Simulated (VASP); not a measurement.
A run of VASP 6.6.1 is set up as follows.

The input INCAR:

```
ALGO = Normal
EDIFF = 1E-6
ENCUT = 600
GGA = PE
GGA_COMPAT = F
ISIF = 2
ISMEAR = 0
LASPH = T
LCHARG = F
LMAXMIX = 6
LREAL = F
LWAVE = F
NBANDS = 20
NELM = 200
PREC = Accurate
SIGMA = 0.2
```

The input KPOINTS:

```
k-points
0
Gamma
  5 5 5
```

The input POSCAR:

```
PrBe3Si
1.0
    2.1497366406      1.2411510281      5.3839293042
   -2.1497366406      1.2411510281      5.3839293042
    0.0000000000     -2.4823020562      5.3839293042
Pr Be Si
1 3 1
Direct
    0.5000000000      0.5000000000      0.5000000000
    0.5000318388      0.4999681612      0.0000000000
    0.0000000000      0.5000318388      0.4999681612
    0.4999681612      0.0000000000      0.5000318388
    0.0000000000      0.0000000000      0.0000000000
```

Potentials or basis: VASP PAW PBE potentials, release 64 (Pr, Be, Si).

The run is started by

```console
$ cat potpaw_PBE.64/Pr/POTCAR potpaw_PBE.64/Be/POTCAR potpaw_PBE.64/Si/POTCAR > POTCAR
$ mpirun -np 1 vasp_std > vasp.out
```

Task: What does it give for the pressure?

Result: -0.8 GPa.

Stress tensor (GPa, compression positive):
```
-0.50  0.00  0.00
 0.00 -0.50  0.00
 0.00  0.00 -1.53
```

Caveat: spin-orbit coupling is left out, which moves the levels of the heavy elements; without U or exact exchange the f levels are misplaced, which can close gaps and shift moments and volumes. Spin polarisation is off, so any magnetic state and its effect on volume and gap are missing.

The PBE single point behind this (5 atoms in its input) needed 4 min (wall time) on one MPI rank of Intel Xeon 8259CL. The host was shared with other jobs, which can slow a run.
